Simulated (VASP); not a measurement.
Write the native input for VASP 6.6.1 that does the following.

```
Task                   : single point
Functional             : PBE
Potentials or basis    : VASP PAW PBE potentials, release 64 (W_sv, C_h)
Cutoff                 : 1300 eV
k mesh                 : 7 × 7 × 5
Occupations            : gaussian, width 0.2 eV
Spin                   : no spin polarisation
Dipole correction      : no
Further INCAR settings : ALGO = Normal; EDIFF = 1e-06; NBANDS = 16
```

The structure of WC lies in POSCAR:

```
WC
1.0
    2.7292169109      0.0000000000      0.0000000000
    0.0000000000      2.7292169109      0.0000000000
    0.0000000000      0.0000000000      2.7218475214
W C
1 1
Direct
    0.5000000000      0.5000000000      0.5000000000
    0.0000000000      0.0000000000      0.0000000000
```

The cell was generated, and may not be a known phase.

These files were run (other wordings do the same):

INCAR

```
SYSTEM = WC
PREC = Accurate ; ENCUT = 1300
EDIFF = 1E-6 ; ISMEAR = 0
SIGMA = 0.2 ; LREAL = .False.
LASPH = .True. ; NELM = 120
ALGO = Normal ; ISIF = 2
LWAVE = .False. ; LCHARG = .False.
GGA = PE ; NBANDS = 16
GGA_COMPAT = .False.
```

KPOINTS

```
Automatic mesh
0
Gamma
  7 7 5
  0 0 0
```

Potentials or basis: VASP PAW PBE potentials, release 64 (W_sv, C_h).

Launch:

```sh
$ cat potpaw_PBE.64/W_sv/POTCAR potpaw_PBE.64/C_h/POTCAR > POTCAR
$ mpirun -np 1 vasp_std > vasp.out
```

Results of the run:

The pressure is 1.0 GPa and the band gap on the k mesh is zero (bands 9 and 10 overlap by 3.74 eV).

Caveat: the k points lie up to 0.46 Å⁻¹ apart, too coarse for converged energies and pressures of a metal; spin-orbit coupling is left out, which moves the levels of the heavy elements.

Run time: 12 s on 1 thread of Intel(R) Xeon(R) Platinum 8488C (Sapphire Rapids), with other jobs on the host, peak memory 0.2 GiB.
